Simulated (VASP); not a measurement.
Runs of VASP 6.6.1 on Sr. The structure is that of space group P6_3/mmc (No. 194), or close to it. The cells are those of the table. This isn't the form of Sr at room conditions, which is fcc.

| cell | k mesh | gap on the mesh (eV) | pressure (GPa) |
| --- | --- | --- | --- |
| a = 4.153, b = 4.153, c = 13.590 Å, angles 90.0, 90.0, 120.0°, 4 atoms | 11 × 11 × 3 | none | (b) |
| a = 4.092, b = 4.092, c = 13.390 Å, angles 90.0, 90.0, 120.0°, 4 atoms | 11 × 11 × 3 | none | 1.8 |
| a = 4.270, b = 4.270, c = 13.973 Å, angles 90.0, 90.0, 120.0°, 4 atoms | 9 × 9 × 3 | none | (a) |
| a = 4.326, b = 4.326, c = 14.157 Å, angles 90.0, 90.0, 120.0°, 4 atoms | 11 × 11 × 3 | none | -0.4 |
| a = 4.212, b = 4.212, c = 13.784 Å, angles 90.0, 90.0, 120.0°, 4 atoms | 11 × 11 × 3 | none | 0.5 |

Alike in all rows: task single point; level PBE; potentials or basis VASP PAW PBE potentials, release 64 (Sr_sv); no spin polarisation; cutoff (eV) 520; smearing fermi-dirac 0.1 eV.

Task: Estimate the missing entries.

Result: (a) 0.0; (b) 1.1.

A k mesh can miss the band edges, and the runs leave out spin-orbit coupling on Sr.

A gap of «none» marks levels without a gap at the run's occupations.

Time and hardware: 5 timed runs behind this (PBE single point; inputs of 4 atoms) needed 2.4 to 3.5 min of wall time each (median 3.2 min), on one MPI rank of virtual AMD Turin. Launch command: `mpirun -np 1 vasp_std > vasp.out`. The hosts were shared with other jobs.
